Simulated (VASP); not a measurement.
Set up this calculation in VASP 6.6.1, as the native input.

| Item | Value |
| --- | --- |
| Task | single point |
| Functional | PBE |
| Potentials or basis | VASP PAW PBE potentials, release 64 (Te, Ti_sv) |
| Cutoff | 400 eV |
| k mesh | 12 × 12 × 1 |
| Occupations | gaussian, width 0.05 eV |
| Spin | no spin polarisation |
| Dipole correction | yes |
| Further INCAR settings | ALGO = Normal; EDIFF = 1e-06; NBANDS = 19; NELMDL = -8 |

The structure of TiTe2 lies in POSCAR:

```
TiTe2
1.0
    3.7544240630      0.0000000000      0.0000000000
   -1.8772120310      3.2514266150      0.0000000000
    0.0000000000      0.0000000000     26.9678955750
Te Ti
2 1
Direct
    0.3333333333      0.6666666667      0.4354056423
    0.6666666667      0.3333333333      0.5645943577
    0.0000000000      0.0000000000      0.5000000000
```

The input as run:

INCAR

```
SYSTEM = TiTe2
ALGO     = Normal         ! electronic algorithm
DIPOL    = 0.5 0.5 0.500
EDIFF    = 1E-6           ! SCF threshold, eV
ENCUT    = 400            ! plane-wave cutoff, eV
GGA      = PE             ! functional
GGA_COMPAT= .FALSE.      
IDIPOL   = 3            
ISIF     = 2              ! what is computed and relaxed
ISMEAR   = 0              ! smearing method
LASPH    = .TRUE.         ! aspherical terms in the spheres
LCHARG   = .FALSE.        ! write CHGCAR
LDIPOL   = .TRUE.       
LREAL    = .FALSE.        ! projectors in reciprocal space
LWAVE    = .FALSE.        ! write WAVECAR
NBANDS   = 19             ! bands
NELM     = 120            ! most SCF steps
NELMDL   = -8           
PREC     = Accurate       ! precision mode
SIGMA    = 0.05           ! smearing width, eV
```

KPOINTS

```
k-points
0
G
  12 12 1
  0 0 0
```

Potentials or basis: VASP PAW PBE potentials, release 64 (Te, Ti_sv).

The run is started by

```bash
$ cat potpaw_PBE.64/Te/POTCAR potpaw_PBE.64/Ti_sv/POTCAR > POTCAR
$ mpirun -np 1 vasp_std > vasp.out
```

It gave:

The largest force is 0.012 eV/Å and the band gap on the k mesh is zero (bands 12 and 13 overlap by 0.55 eV).

Caveat: spin-orbit coupling is left out, which moves the levels of the heavy elements.

It took 2.3 min on 1 thread of Intel Xeon 8481C, on a shared host, peak memory 0.33 GiB.
